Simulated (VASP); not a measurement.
Set up this calculation in VASP 6.6.1, as the native input.

```yaml
Task: relaxation of the atoms
Functional: PBE
Potentials_or_basis: VASP PAW PBE potentials, release 64 (Tl_d, Cu)
Cutoff: 520 eV
k_mesh: 5 × 5 × 5
Occupations: fermi-dirac, width 0.05 eV
Spin: no spin polarisation
Dipole_correction: no
Further_INCAR_settings: ALGO = Normal; EDIFF = 1e-06; IBRION = 2; EDIFFG = -0.01; NSW = 60
```

The structure of Tl3Cu lies in POSCAR:

```
Tl3Cu
1.0
    4.8113379600      0.0000000000      0.0000000000
    0.0000000000      4.8113379600      0.0000000000
    0.0000000000      0.0000000000      4.7169980000
Tl Cu
3 1
Direct
    0.5000000000      0.5000000000      0.0000000000
    0.5000000000      0.0000000000      0.5000000000
    0.0000000000      0.5000000000      0.5000000000
    0.0000000000      0.0000000000      0.0000000000
```

The input as run:

INCAR

```
  PREC = Accurate
  ENCUT = 520
  EDIFF = 1E-6
  ISMEAR = -1
  SIGMA = 0.05
  LREAL = F
  LASPH = T
  NELM = 100
  ALGO = Normal
  ISIF = 2
  LWAVE = F
  LCHARG = F
  GGA = PE
  IBRION = 2
  NSW = 60
  EDIFFG = -0.01
```

KPOINTS

```
regular mesh
0
Gamma
  5 5 5
```

Potentials or basis: VASP PAW PBE potentials, release 64 (Tl_d, Cu).

Command:

```bash
$ cat potpaw_PBE.64/Tl_d/POTCAR potpaw_PBE.64/Cu/POTCAR > POTCAR
$ mpirun -np 1 vasp_std > vasp.out
```

It gave:

The pressure after relaxing is -1.3 GPa and the band gap on the k mesh is zero (bands 25 and 26 overlap by 2.40 eV).

Caveat: spin-orbit coupling is left out, which moves the levels of the heavy elements.

It took 57 s on 1 thread of Intel Xeon 8481C, with other jobs on the host, peak memory 0.23 GiB.
